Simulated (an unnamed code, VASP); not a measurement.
# TaN in VASP and in the unnamed code

```xyz
2
Lattice="2.9380 0.0000 0.0000 -1.4690 2.5444 0.0000 0.0000 0.0000 2.9407" Properties=species:S:1:pos:R:3 pbc="T T T"
Ta    0.0000    1.6963    1.4703
N     0.0000    0.0000    0.0000
```

Change from the starting cell: z stretched by +2 %, ions relaxed.

Alike in both runs: functional PBE; k mesh 18 × 18 × 16; occupations fermi-dirac, width 0.05 eV; collinear spin.

The unnamed code relaxed the structure, and its values are those at the end. VASP's run is a single point on that final structure, the one shown.

|  | VASP | unnamed code |
| --- | --- | --- |
| version | VASP 6.6.1 | unnamed code |
| potentials or method | VASP PAW PBE potentials, release 64 (Ta_pv, N) | plane-wave PAW, scalar-relativistic |
| plane-wave cutoff (eV) | 520 | 420 |
| valence electrons in the cell | 16 | 18 |

```tsv
	VASP	unnamed code	unnamed code less VASP
pressure (GPa)	-1.9	-2.5	-0.63
net moment per atom (μB)	0.00	0.00	0.000
```

VASP's potentials hold 16 valence electrons a cell and the unnamed code's 18, so a difference there can come from the potentials and not from the codes. The unnamed code's warnings: seeded moment not kept, stress scf threshold loose.

Neither program's run includes spin-orbit coupling.

Cost of the runs:

- unnamed code: 27 s of wall time on 1 thread of an Intel Xeon 6975P-C (Granite Rapids), started by `dft run input.yaml --threads 1 --pin off --max-ram 3072MiB --backend cpu --events-out ev --progress --plain --runs-dir out`.

Each run was timed once on a shared host, so it is rough. The unnamed code's time covers its whole relaxation. The unnamed code was a development build. These times show the scale of the cost.
